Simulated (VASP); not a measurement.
The system is As.

```
CELL_PARAMETERS angstrom
0.00000 2.29989 2.29989
2.29989 0.00000 2.29989
2.29989 2.29989 0.00000
ATOMIC_POSITIONS crystal
As 0.87500 0.87500 0.87500
As 0.12500 0.12500 0.12500
```

This isn't the form of As at room conditions, which is rhombohedral.

Base run:

```yaml
Program: VASP 6.6.1
Functional: PBEsol
Dispersion: D3(BJ)
Potentials_or_basis: VASP PAW PBE potentials, release 64 (As)
Cutoff: 500 eV
k_mesh: 11 × 11 × 11
Occupations: fermi-dirac, width 0.08 eV
Spin: no spin polarisation
```

Its results: band gap on the k mesh zero (bands 5 and 6 overlap by 3.81 eV); pressure 199.0 GPa.

Question: The run is repeated on the same cell with these changes: functional from PBEsol to revPBE; dispersion from D3(BJ) to none. What comes out?

Answer: Band gap on the k mesh zero (bands 5 and 6 overlap by 3.80 eV); pressure 218.2 GPa.

Several settings changed at once.

Caveats: the cell stands under pressure; the PAW data sets were made with another functional, which shifts forces and pressure a little; three body term missing (at least some runs).

Wall times with 2 atoms in the input: PBEsol+D3(BJ) single point, 8.4 s; revPBE single point, 9.7 s. They ran on one MPI rank of Intel Xeon 8481C. Launch command: `mpirun -np 1 vasp_std > vasp.out`. This isn't a like-for-like benchmark. The hosts were shared with other jobs.
